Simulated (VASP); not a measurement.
Set up this calculation in VASP 6.6.1, as the native input.

* Task: single point
* Functional: LDA
* Potentials or basis: VASP PAW LDA potentials, release 64 (La)
* Cutoff: 500 eV
* k mesh: 17 × 17 × 17
* Occupations: fermi-dirac, width 0.1 eV
* Spin: no spin polarisation
* Dipole correction: no
* Further INCAR settings: ALGO = Normal; EDIFF = 1e-06; NBANDS = 12

The structure of La lies in POSCAR:

```
La
1.0
   -2.0243040531      2.0243040531      2.0243040531
    2.0243040531     -2.0243040531      2.0243040531
    2.0243040531      2.0243040531     -2.0243040531
La
1
Direct
    0.0000000000      0.0000000000      0.0000000000
```

This isn't the form of La at room conditions, which is double hcp.

The input as run:

INCAR

```
ALGO     = Normal         # electronic algorithm
EDIFF    = 1E-6           # SCF threshold, eV
ENCUT    = 500            # plane-wave cutoff, eV
GGA      = CA             # functional
GGA_COMPAT= False        
ISIF     = 2              # what is computed and relaxed
ISMEAR   = -1             # smearing method
LASPH    = True           # aspherical terms in the spheres
LCHARG   = True           # write CHGCAR
LELF     = True           # ELF
LMAXMIX  = 6              # l up to which the mixer works
LREAL    = False          # projectors in reciprocal space
LVHAR    = True         
LWAVE    = False          # write WAVECAR
NBANDS   = 12             # bands
NELM     = 200            # most SCF steps
PREC     = Accurate       # precision mode
SIGMA    = 0.1            # smearing width, eV
```

KPOINTS

```
k-points
0
Gamma
  17 17 17
```

Potentials or basis: VASP PAW LDA potentials, release 64 (La).

Launch:

```bash
$ cat potpaw_LDA.64/La/POTCAR > POTCAR
$ mpirun -np 1 vasp_std > vasp.out
```

Results of the run:

```json
{"Pressure": "-0.1 GPa", "Band gap on the k mesh": "zero (an odd number of electrons rules out a gap without spin polarisation)"}
```

Caveat: spin-orbit coupling is left out, which moves the levels of the heavy elements.

It took 58 s on 1 thread of Intel Xeon 8481C (shared host), peak memory 0.21 GiB.
